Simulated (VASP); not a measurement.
Runs of VASP 6.6.1 on MoS2. It takes space group R3m (No. 160, trigonal). The conventional cell has a = 3.175 Å, b = 3.175 Å, c = 18.582 Å, α = 90.00°, β = 90.00°, γ = 120.00°. Mo (site symmetry 3m) has 6 S at 2.40 Å and 6 Mo at 3.18 Å within 3.2 Å. Within 3.2 Å of S (site symmetry 3m) lie 3 Mo at 2.40 Å and 7 S at 3.11 to 3.18 Å. Within 3.2 Å of S (site symmetry 3m) lie 3 Mo at 2.40 Å and 7 S at 3.11 to 3.18 Å. 

| level | potentials or basis | k mesh | gap on the mesh (eV) | pressure (GPa) | largest force (eV/Å) |
| --- | --- | --- | --- | --- | --- |
| PBEsol | VASP PAW PBE potentials, release 64 (Mo_sv, S) | 3 × 3 × 3 | (a) | -2.6 | 0.36 |
| PBEsol | VASP PAW PBE potentials, release 64 (Mo_sv, S) | 4 × 4 × 4 | 1.21 | -2.9 | 0.18 |
| LDA | VASP PAW LDA potentials, release 64 (Mo_sv, S) | 4 × 4 × 4 | 1.18 | -5.5 | 0.34 |
| PBEsol+D3(BJ) | VASP PAW PBE potentials, release 64 (Mo_sv, S) | 6 × 6 × 6 | 0.93 | (c) | 0.13 |
| PBE | VASP PAW PBE potentials, release 64 (Mo_sv, S) | 4 × 4 × 4 | 1.24 | (b) | 0.07 |

Alike in all rows: task single point; no spin polarisation; cell as given; cutoff (eV) 500; smearing gaussian 0.01 eV.

Q: Fill in the values left out.

A: (a) 1.14; (b) 1.9; (c) -5.8.

Caveats: some runs use coarse meshes; the PAW data sets were made with another functional, which shifts forces and pressure a little (at least some runs); the cell stands under tension (at least some runs).

A k mesh can miss the band edges, and the runs leave out spin-orbit coupling on Mo.

Wall times with 3 atoms in the input: PBEsol single point (2 runs), 26 to 29 s each; PBE single point, 48 s; LDA single point, 66 s; PBEsol+D3(BJ) single point, 2.5 min. They ran on one MPI rank of Intel Xeon (Emerald Rapids) or Intel Xeon 8481C. Launch command: `mpirun -np 1 vasp_std > vasp.out`. The times give a sense of scale, and aren't a controlled comparison. The hosts were shared, so the times are rough.
